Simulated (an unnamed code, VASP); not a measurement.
**One calculation of PbO, two programs**

The input INCAR:

```
PREC = Accurate
ENCUT = 520
EDIFF = 1E-7
ISMEAR = 0
SIGMA = 0.01
LREAL = False
LASPH = True
NELM = 100
ALGO = Normal
ISIF = 2
LWAVE = False
LCHARG = False
GGA = PE
NBANDS = 17
```

Contents of KPOINTS:

```
Automatic mesh
0
Gamma
  6 6 6
```

Contents of POSCAR:

```
PbO
1.0
    3.1793716484      0.0000000000      0.0000000000
    0.0000000000      3.1793716484      0.0000000000
    0.0000000000      0.0000000000      3.1793716484
Pb O
1 1
Direct
    0.0000000000      0.0000000000      0.0000000000
    0.5000000000      0.5000000000      0.5000000000
```

Input for the unnamed code:

```yaml
crystal:
  lattice:
    - [3.1793716484, 0.0, 0.0]
    - [0.0, 3.1793716484, 0.0]
    - [0.0, 0.0, 3.1793716484]
  atoms:
    - { symbol: Pb, position: [0.0, 0.0, 0.0] }
    - { symbol: O, position: [0.5, 0.5, 0.5] }
kpoints:
  mp_grid: { grid: [6, 6, 6] }
hamiltonian:
  xc: pbe
scf:
  occupations: { method: fixed }
  n_extra_bands: 4
output:
  forces: true
  stress: true
  eigenvalues: true
basis:
  ecutwfc: 750
```

Alike in both runs: task single point; functional PBE; k mesh 6 × 6 × 6; no spin polarisation.

|  | VASP | unnamed code |
| --- | --- | --- |
| version | VASP 6.6.1 | unnamed code |
| potentials or method | VASP PAW PBE potentials, release 64 (Pb_d, O) | plane waves |
| plane-wave cutoff (eV) | 520 | 750 |
| occupations | gaussian, width 0.01 eV | fixed |
| valence electrons in the cell | 20 | 20 |

VASP gave:

* gap on the k mesh at the Fermi level (eV): 0.64
* pressure (GPa): 3.2

Q: Which values does the unnamed code return?

A: gap on the k mesh at the Fermi level (eV): 0.64; pressure (GPa): 3.3.

Spin-orbit coupling is off throughout.

Time and hardware:

|  | unnamed code | VASP |
| --- | --- | --- |
| wall time | 0.51 s | not given |
| run on | 4 threads | 1 core |
| processor | Arm Neoverse V1 | Intel Xeon 6975P-C (Granite Rapids) |
| launch command | `dft run input.yaml --threads 4 --pin off --max-ram 3686MiB --backend cpu --events-out ev --progress --plain --runs-dir out` | `mpirun -np 1 vasp_std > vasp.out` |

Each time is that of a single run on a shared host, so it is rough. A time includes anything else that the run computed. The unnamed code was a development build. These times show the scale of the cost.
